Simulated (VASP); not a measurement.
# InGa3P4 (Amm2) in VASP: single point with r2SCAN

Aim: the single point of InGa3P4 with r2SCAN.

Everything below comes from runs of VASP 6.6.1. Logs are shortened: lines on timing, memory, paths and dates and some standing lists are left out, and cuts for length are marked.

## Step 1: The cell of the first run

The structure is orthorhombic, space group Amm2 (No. 38). The conventional cell has a = 3.933 Å, b = 7.878 Å, c = 11.152 Å, α = 90.00°, β = 90.00°, γ = 90.00°. Within 3.1 Å of Ga (site symmetry mm2) lie 4 P at 2.38 to 2.41 Å. Ga (site symmetry m) has 4 P at 2.34 to 2.41 Å within 3.1 Å. Within 3.3 Å of In (site symmetry mm2) lie 4 P at 2.49 to 2.51 Å. Within 3.2 Å of P (site symmetry mm2) lie 4 Ga at 2.41 Å. P (site symmetry m) has 3 Ga at 2.38 Å and 1 In at 2.51 Å within 3.1 Å. P (site symmetry mm2) has 2 Ga at 2.34 Å and 2 In at 2.49 Å within 3.1 Å.

## Step 2: Single point, r2SCAN

File POSCAR:

```
InGa3P4
1.0
    3.9325968386      0.0000000000      0.0000000000
    0.0000000000      3.9388578913      5.5760865123
    0.0000000000     -3.9388578913      5.5760865123
Ga In P
3 1 4
Direct
    0.0000000000     -0.0003388212     -0.0003388212
    0.5000000000     -0.0000911062      0.5003205666
    0.5000000000      0.5003205666     -0.0000911062
    0.0000000000      0.4993371682      0.4993371682
    0.5000000000      0.1250709928      0.1250709928
    0.0000000000      0.1096614009      0.6300475673
    0.0000000000      0.6300475673      0.1096614009
    0.5000000000      0.6359922316      0.6359922316
```

File INCAR.step1:

```
SYSTEM = InGa3P4
PREC     = Accurate       ! precision mode
ENCUT    = 520            ! plane-wave cutoff, eV
ISMEAR   = 0              ! smearing method
SIGMA    = 0.01           ! smearing width, eV
LREAL    = .FALSE.        ! projectors in reciprocal space
LASPH    = .TRUE.         ! aspherical terms in the spheres
NELM     = 80             ! most SCF steps
NBANDS   = 46             ! bands
GGA      = PE             ! functional
ALGO     = Normal         ! electronic algorithm
EDIFF    = 1E-4           ! SCF threshold, eV
LWAVE    = .TRUE.         ! write WAVECAR
LCHARG   = .FALSE.        ! write CHGCAR
```

File INCAR.step2:

```
SYSTEM = InGa3P4
PREC     = Accurate       ! precision mode
ENCUT    = 520            ! plane-wave cutoff, eV
EDIFF    = 1E-6           ! SCF threshold, eV
ISMEAR   = 0              ! smearing method
SIGMA    = 0.01           ! smearing width, eV
LREAL    = .FALSE.        ! projectors in reciprocal space
LASPH    = .TRUE.         ! aspherical terms in the spheres
NELM     = 80             ! most SCF steps
ALGO     = Normal         ! electronic algorithm
ISIF     = 2              ! what is computed and relaxed
LWAVE    = .FALSE.        ! write WAVECAR
LCHARG   = .FALSE.        ! write CHGCAR
METAGGA  = R2SCAN         ! meta-GGA
LMIXTAU  = .TRUE.       
NBANDS   = 46             ! bands
ISTART   = 1
```

File KPOINTS:

```
Automatic mesh
0
G
  6 4 4
  0 0 0
```

Potentials or basis: VASP PAW PBE potentials, release 64 (Ga_d, In_d, P).

The run is started by

```sh
$ cat potpaw_PBE.64/Ga_d/POTCAR potpaw_PBE.64/In_d/POTCAR potpaw_PBE.64/P/POTCAR > POTCAR
$ cp INCAR.step1 INCAR
$ mpirun -np 1 vasp_std > vasp.out
$ cp INCAR.step2 INCAR
$ mpirun -np 1 vasp_std > vasp.out
```

OUTCAR:

```text
SYSTEM = InGa3P4
   PREC = Accurate
   ENCUT = 520
   EDIFF = 1E-6
   ISMEAR = 0
   LREAL = .FALSE.
   LASPH = .TRUE.
   NELM = 80
   ISIF = 2
   METAGGA = R2SCAN
   ISTART = 1

 ion  position               nearest neighbor table
   1  0.000  1.000  1.000-   6 2.38   7 2.38   5 2.41   5 2.41
   2  0.500  1.000  0.500-   8 2.34   6 2.38   6 2.38   5 2.41
   3  0.500  0.500  1.000-   8 2.34   7 2.38   7 2.38   5 2.41
   4  0.000  0.499  0.499-   8 2.49   8 2.49   6 2.51   7 2.51
   5  0.500  0.125  0.125-   1 2.41   1 2.41   3 2.41   2 2.41
   6  0.000  0.110  0.630-   2 2.38   2 2.38   1 2.38   4 2.51
   7  0.000  0.630  0.110-   3 2.38   3 2.38   1 2.38   4 2.51
   8  0.500  0.636  0.636-   2 2.34   3 2.34   4 2.49   4 2.49

  LATTYP: Found a base centered orthorhombic cell.
 ALAT       =     7.8777157826
 B/A-ratio  =     1.4156607489
 C/A-ratio  =     0.4992052198

  Lattice vectors:

 A1 = (   0.0000000000,   3.9388578913,  -5.5760865123)
 A2 = (   0.0000000000,   3.9388578913,   5.5760865123)
 A3 = (   3.9325968386,   0.0000000000,   0.0000000000)

Analysis of symmetry for initial positions (statically):
=====================================================================
 Subroutine PRICEL returns:
 Original cell was already a primitive cell.

 Routine SETGRP: Setting up the symmetry group for a
 base centered orthorhombic supercell.

 Subroutine GETGRP returns: Found  4 space group operations
 (whereof  4 operations were pure point group operations)
 out of a pool of  8 trial point group operations.

The static configuration has the point symmetry C_2v.

Analysis of symmetry for dynamics (positions and initial velocities):
=====================================================================
 Subroutine PRICEL returns:
 Original cell was already a primitive cell.

 Routine SETGRP: Setting up the symmetry group for a
 base centered orthorhombic supercell.

 Subroutine GETGRP returns: Found  4 space group operations
 (whereof  4 operations were pure point group operations)
 out of a pool of  8 trial point group operations.

The dynamic configuration has the point symmetry C_2v.

 Subroutine INISYM returns: Found  4 space group operations
 (whereof  4 operations are pure point group operations),
 and found     1 'primitive' translations

----------------------------------------------------------------------------------------

                                     Primitive cell

  volume of cell :     172.7465

  direct lattice vectors                    reciprocal lattice vectors
     3.932596839  0.000000000  0.000000000     0.254284902  0.000000000  0.000000000
     0.000000000  3.938857891  5.576086512     0.000000000  0.126940350  0.089668623
     0.000000000 -3.938857891  5.576086512     0.000000000 -0.126940350  0.089668623

  length of vectors
     3.932596839  6.826957029  6.826957029     0.254284902  0.155416584  0.155416584

  position of ions in fractional coordinates (direct lattice)
     0.000000000  0.999661179  0.999661179
     0.500000000  0.999908894  0.500320567
     0.500000000  0.500320567  0.999908894
     0.000000000  0.499337168  0.499337168
     0.500000000  0.125070993  0.125070993
     0.000000000  0.109661401  0.630047567
     0.000000000  0.630047567  0.109661401
     0.500000000  0.635992232  0.635992232

  ion indices of the primitive-cell ions
   primitive index   ion index
                 1           1
                 2           2
                 3           3
                 4           4
                 5           5
                 6           6
                 7           7
                 8           8

----------------------------------------------------------------------------------------

 KPOINTS: Automatic mesh

Automatic generation of k-mesh.
 Grid dimensions read from file:
 generate k-points for:    6    4    4

 Generating k-lattice:

  Cartesian coordinates                     Fractional coordinates (reciprocal lattice)
     0.042380817  0.000000000  0.000000000     0.166666667  0.000000000  0.000000000
     0.000000000  0.031735088  0.022417156     0.000000000  0.250000000 -0.000000000
     0.000000000 -0.031735088  0.022417156     0.000000000 -0.000000000  0.250000000

  Length of vectors
     0.042380817  0.038854146  0.038854146

  Shift w.r.t. Gamma in fractional coordinates (k-lattice)
     0.000000000  0.000000000  0.000000000

 Subroutine IBZKPT returns following result:
 ===========================================

 Found     28 irreducible k-points:

 Following reciprocal coordinates:
            Coordinates               Weight
  0.000000  0.000000  0.000000      1.000000
  0.166667  0.000000  0.000000      2.000000
  0.333333  0.000000  0.000000      2.000000
  0.500000  0.000000  0.000000      1.000000
  0.000000  0.250000 -0.000000      4.000000
  0.166667  0.250000 -0.000000      8.000000
[... 16 lines left out ...]
  0.333333 -0.250000  0.250000      4.000000
  0.500000 -0.250000  0.250000      2.000000
 [... further k-points ...]
   k-points           NKPTS =     28   k-points in BZ     NKDIM =     28   number of bands    NBANDS=     46
   number of dos      NEDOS =    301   number of ions     NIONS =      8
   total plane-waves  NPLWV =  87480
   dimension x,y,z NGX =    30 NGY =   54 NGZ =   54
   dimension x,y,z NGXF=    60 NGYF=  108 NGZF=  108
   ions per type =               3   1   4
   NGX,Y,Z   is equivalent  to a cutoff of  12.68, 13.15, 13.15 a.u.
   NGXF,Y,Z  is equivalent  to a cutoff of  25.36, 26.30, 26.30 a.u.
 SYSTEM =  InGa3P4
   PREC   = accura    normal or accurate (medium, high low for compatibility)
   ISTART =      1    job   : 0-new  1-cont  2-samecut
   ICHARG =      0    charge: 1-file 2-atom 10-const
   ISPIN  =      1    spin polarized calculation?
   LNONCOLLINEAR =      F non collinear calculations
   LSORBIT =      F    spin-orbit coupling
   LASPH  =      T    aspherical Exc in radial PAW
   ENCUT  =  520.0 eV  38.22 Ry    6.18 a.u.   7.31 12.69 12.69*2*pi/ulx,y,z
   NELM   =     80;   NELMIN=  2; NELMDL=  0     # of ELM steps
   EDIFF  = 0.1E-05   stopping-criterion for ELM
   LREAL  =      F    real-space projection
   EDIFFG = 0.1E-04   stopping-criterion for IOM
   NSW    =      0    number of steps for IOM
   IBRION =     -1    ionic relax: 0-MD 1-quasi-New 2-CG
   NFREE  =      0    steps in history (QN), initial steepest desc. (CG)
   ISIF   =      2    stress and relaxation
   ISYM   =      2    0-nonsym 1-usesym 2-fastsym
   POTIM  = 0.5000    time-step for ionic-motion
   TEBEG  =    0.0;   TEEND  =   0.0 temperature during run
   PSTRESS=    0.0 pullay stress
   NELECT =      72.0000    total number of electrons
   NUPDOWN=      -1.0000    fix difference up-down
   EMIN   =  10.00;   EMAX   =-10.00  energy-range for DOS
   EFERMI =   0.00;   METHOD = LEGACY
   ISMEAR =     0;   SIGMA  =   0.01  broadening in eV -4-tet -1-fermi 0-gaus
   EFERMI_NEDOS =   21; number of points for ismear=-14 and -15
   IALGO  =     38    algorithm
   IMIX   =      4    mixing-type and parameters
     AMIX     =   0.40;   BMIX     =  1.00
     AMIX_MAG =   1.60;   BMIX_MAG =  1.00
  volume/ion in A,a.u.               =      21.59       145.72
  Fermi-wavevector in a.u.,A,eV,Ry     =   1.222876  2.310901 20.346517  1.495427
  Thomas-Fermi vector in A             =   2.358008
   LORBIT       =      0    0 simple, 1 ext, 2 COOP (PROOUT), +10 PAW based schemes
   METAGGA = R2SCAN    functional components
   LHFCALC =     F    Hartree Fock is set to
   AEXX    =    0.0000 exact exchange contribution
   IVDW    =     0    specifies the selected vdW correction
   LEPSILON=     F    determine dielectric tensor
   LRPA    =     F    only Hartree local field effects (RPA)
 non-spin polarized calculation
 Gauss-broadening in eV      SIGMA  =   0.01
  energy-cutoff  :      520.00
  volume of cell :      172.75
 maximum number of plane-waves:      4701
 NGX is ok and might be reduce to    30
   NGX = 15   NGY = 25   NGZ = 25

 number of electron      72.0000019 magnetization

 Free energy of the ion-electron system (eV)
  ---------------------------------------------------
  ext. energy  EPLUGINS =         0.00000000
  ---------------------------------------------------
  free energy    TOTEN  =       -96.44150729 eV

  energy without entropy =      -96.44150729  energy(sigma->0) =      -96.44150729

 E-fermi :   4.7648     XC(G=0): -10.3359

 val. band max:        4.6741648405   @ k =   0.0000   0.0000   0.0000
 cond. band min:       6.1443690218   @ k =   0.0000   0.0000   0.0000
 fundamental gap:      1.4702041813
 Fermi energy:         4.7647989053

 k-point     1 :       0.0000    0.0000    0.0000
  band No.  band energies     occupation
      1     -10.5531      2.00000
      2     -10.5271      2.00000
      3     -10.5164      2.00000
      4     -10.4529      2.00000
      5     -10.4426      2.00000
      6     -10.4329      2.00000
[... 38 lines left out ...]
     45       9.5229      0.00000
     46       9.6457      0.00000

 k-point     2 :       0.1667    0.0000    0.0000
  band No.  band energies     occupation
      1     -10.5459      2.00000
      2     -10.5288      2.00000
      3     -10.5169      2.00000
      4     -10.4627      2.00000
      5     -10.4373      2.00000
      6     -10.4317      2.00000
[... 38 lines left out ...]
     45       9.3215      0.00000
     46       9.7331      0.00000

 k-point     3 :       0.3333    0.0000    0.0000
  band No.  band energies     occupation
      1     -10.5360      2.00000
      2     -10.5351      2.00000
      3     -10.5179      2.00000
      4     -10.4829      2.00000
      5     -10.4318      2.00000
      6     -10.4311      2.00000
[... 1018 lines left out ...]
     45      10.7759      0.00000
     46      10.8648      0.00000

 k-point    24 :       0.5000   -0.2500    0.2500
  band No.  band energies     occupation
      1     -10.5435      2.00000
      2     -10.5392      2.00000
      3     -10.5154      2.00000
      4     -10.4995      2.00000
      5     -10.4314      2.00000
      6     -10.4231      2.00000
[... 38 lines left out ...]
     45      11.1016      0.00000
     46      11.1840      0.00000

 [... further k-points ...]
[... 5 lines left out ...]
  --------------------------------------------------------------------------------------
  -------------------------------------------------------------------------------------
  Total       -0.1082760     -0.1445028     -0.1244431      0.0000000      0.0000000      0.0000000
  in kB       -1.0042307     -1.3402251     -1.1541761      0.0000000      0.0000000      0.0000000
  external PRESSURE =      -1.1662106 kB  Pullay stress =       0.0000000 kB

 VOLUME and BASIS-vectors are now :
 -----------------------------------------------------------------------------
  energy-cutoff  :      520.00
  volume of cell :      172.75
      direct lattice vectors                 reciprocal lattice vectors
     3.932596839  0.000000000  0.000000000     0.254284902  0.000000000  0.000000000
     0.000000000  3.938857891  5.576086512     0.000000000  0.126940350  0.089668623
     0.000000000 -3.938857891  5.576086512     0.000000000 -0.126940350  0.089668623

 POSITION                                       TOTAL-FORCE (eV/Angst)
 -----------------------------------------------------------------------------------
      0.00000      0.00000     11.14839         0.000000      0.000000      0.004049
      1.96630      1.96781      8.36541         0.000000     -0.002961     -0.000031
      1.96630     -1.96781      8.36541         0.000000      0.002961     -0.000031
      0.00000      0.00000      5.56869         0.000000      0.000000      0.002159
      1.96630      0.00000      1.39481         0.000000      0.000000     -0.002521
      0.00000     -2.04973      4.12468         0.000000      0.009438      0.004848
      0.00000      2.04973      4.12468         0.000000     -0.009438      0.004848
      1.96630      0.00000      7.09270         0.000000      0.000000     -0.013321
 -----------------------------------------------------------------------------------
    total drift:                                0.000000      0.000000      0.006302

  FREE ENERGIE OF THE ION-ELECTRON SYSTEM (eV)
  ---------------------------------------------------
  free  energy   TOTEN  =       -96.4415072866 eV

  energy  without entropy=      -96.4415072866  energy(sigma->0) =      -96.44150729
```

Wall time 12 min (1 thread of Intel Xeon Platinum 8259CL at 2.50GHz (Skylake/Cascade Lake), shared host); peak memory 0.44 GiB.

Results:

```yaml
Free_energy: -96.4415 eV
Pressure: -0.1 GPa
Largest_force: 0.013 eV/Å
Band_gap_on_the_k_mesh: 1.47 eV
```

Forces in eV/Å, atoms in the order of the input:
```
Ga   0.000  0.000  0.004
Ga   0.000 -0.003  0.000
Ga   0.000  0.003  0.000
In   0.000  0.000  0.002
P    0.000  0.000 -0.003
P    0.000  0.009  0.005
P    0.000 -0.009  0.005
P    0.000  0.000 -0.013
```

Levels at points of the mesh, in eV from the valence-band top:
| k point | band 33 | band 34 | band 35 | band 36 | band 37 | band 38 | band 39 | band 40 |
| --- | --- | --- | --- | --- | --- | --- | --- | --- |
| (0.00, 0.00, 0.00) | -1.06 | -0.11 | -0.10 | 0.00 | 1.47 | 1.70 | 1.83 | 1.99 |
| (0.50, 0.00, 0.00) | -3.45 | -3.24 | -1.48 | -1.11 | 3.03 | 3.68 | 4.75 | 4.82 |
| (0.00, 0.50, 0.00) | -0.93 | -0.92 | -0.59 | -0.47 | 1.96 | 2.37 | 2.47 | 3.17 |
| (0.50, 0.50, 0.00) | -2.28 | -2.25 | -2.06 | -1.82 | 2.41 | 2.42 | 2.89 | 2.97 |
| (0.00, 0.50, 0.50) | -1.71 | -1.54 | -1.48 | -0.92 | 2.30 | 2.40 | 3.05 | 3.45 |
| (0.50, 0.50, 0.50) | -1.44 | -1.20 | -1.15 | -1.00 | 1.54 | 1.77 | 1.86 | 1.94 |

Caveat: the PAW data sets were made with another functional, which shifts forces and pressure a little; spin-orbit coupling is left out, which moves the levels of the heavy elements. A k mesh can miss the band edges.
